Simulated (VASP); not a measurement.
Input of a VASP 6.6.1 run:

Contents of POSCAR:

```
BP
1.0
    0.0000000000      2.2740492033      2.2740492033
    2.2740492033      0.0000000000      2.2740492033
    2.2740492033      2.2740492033      0.0000000000
B P
1 1
Direct
    0.0000000000      0.0000000000      0.0000000000
    0.7500000000      0.7500000000      0.7500000000
```

File INCAR.step1:

```
ALGO = Normal ; EDIFF = 1E-5
ENCUT = 420 ; GGA = PE
GGA_COMPAT = False ; ISIF = 2
ISMEAR = -1 ; LASPH = True
LCHARG = False ; LREAL = False
LWAVE = True ; NBANDS = 11
NELM = 120 ; PREC = Accurate
SIGMA = 0.01
```

Contents of INCAR.step2:

```
ALGO = Normal ; EDIFF = 1E-6
ENCUT = 420 ; GGA = PE
GGA_COMPAT = False ; HFSCREEN = 0.2079
ISIF = 2 ; ISMEAR = -1
ISTART = 1 ; LASPH = True
LCHARG = False ; LHFCALC = True
LREAL = False ; LWAVE = False
NBANDS = 11 ; NELM = 120
PREC = Accurate ; PRECFOCK = Normal
SIGMA = 0.01
```

The input KPOINTS:

```
Automatic mesh
0
Gamma
  3 3 3
  0.25 0.25 0.25
```

Potentials or basis: VASP PAW PBE potentials, release 64 (B, P).

Command:

```bash
$ cat potpaw_PBE.64/B/POTCAR potpaw_PBE.64/P/POTCAR > POTCAR
$ cp INCAR.step1 INCAR
$ mpirun -np 1 vasp_std > vasp.out
$ cp INCAR.step2 INCAR
$ mpirun -np 1 vasp_std > vasp.out
```

(1) Estimate the band gap on the k mesh.

(2) Predict the pressure.

## Answers

(1) 2.64 eV (least direct gap 4.89 eV).

(2) -1.5 GPa.

Caveat: the PAW data sets were made with another functional, which shifts forces and pressure a little; a shifted mesh leaves out Γ, where band edges can lie.

Timing: the HSE06 single point behind this (2 atoms in its input) took 3.6 min of wall time on one MPI rank of Intel Xeon 8481C. The host was shared with other jobs, which can slow a run.
